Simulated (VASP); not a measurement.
A run of VASP 6.6.1 is set up as follows.

INCAR

```
SYSTEM = BP
PREC     = Accurate       ! precision mode
ENCUT    = 600            ! plane-wave cutoff, eV
EDIFF    = 1E-8           ! SCF threshold, eV
ISMEAR   = 0              ! smearing method
SIGMA    = 0.01           ! smearing width, eV
LREAL    = .FALSE.        ! projectors in reciprocal space
LASPH    = .TRUE.         ! aspherical terms in the spheres
NELM     = 60             ! most SCF steps
ALGO     = Normal         ! electronic algorithm
ISIF     = 3              ! what is computed and relaxed
LWAVE    = .FALSE.        ! write WAVECAR
LCHARG   = .TRUE.         ! write CHGCAR
GGA      = PE             ! functional
IBRION   = 6              ! ionic algorithm
NFREE    = 2            
POTIM    = 0.015          ! step
NSW      = 1              ! ionic steps
```

Contents of KPOINTS:

```
Automatic mesh
0
G
  12 12 12
  0 0 0
```

The input POSCAR:

```
BP
1.0
    0.0000000000      2.1560807092      2.1560807092
    2.1560807092      0.0000000000      2.1560807092
    2.1560807092      2.1560807092      0.0000000000
B P
1 1
Direct
    0.0000000000      0.0000000000      0.0000000000
    0.7500000000      0.7500000000      0.7500000000
```

Potentials or basis: VASP PAW PBE potentials, release 64 (B, P).

Run with:

```console
$ cat potpaw_PBE.64/B/POTCAR potpaw_PBE.64/P/POTCAR > POTCAR
$ mpirun -np 1 vasp_std > vasp.out
```

(1) What does it give for the elastic constants C11, C12, C44?

(2) What does it give for the Voigt bulk modulus?

(3) Estimate the highest phonon frequency at Γ, LO-TO splitting left out.

Answers

(1) 480, 183, 238 GPa.

(2) 282 GPa.

(3) 934 cm⁻¹.

On the elastic constants: the cell is under a pressure of 34.6 GPa, the mean of the first three numbers on OUTCAR's first "in kB" line. VASP's IBRION = 6 tables leave the pressure out of the nine constants of the upper-left block (C11, C12, …, C33). This is a convention, and it matters only for a stressed cell: the moduli and the test of stability need the slopes of stress against strain, which include it. So 34.6 GPa was added to those nine, and the others, such as C44, are unchanged. That makes C11 480 GPa in place of 446, and the Voigt bulk modulus 282 GPa in place of 247.

Caveat: the cell is under stress, which shifts elastic constants.

Cost: the PBE elastic-constant run behind this (2 atoms in its input) needed 2.6 min (wall time) on one MPI rank of Intel Xeon 6975P-C (Granite Rapids). The host was shared with other jobs, which can slow a run.
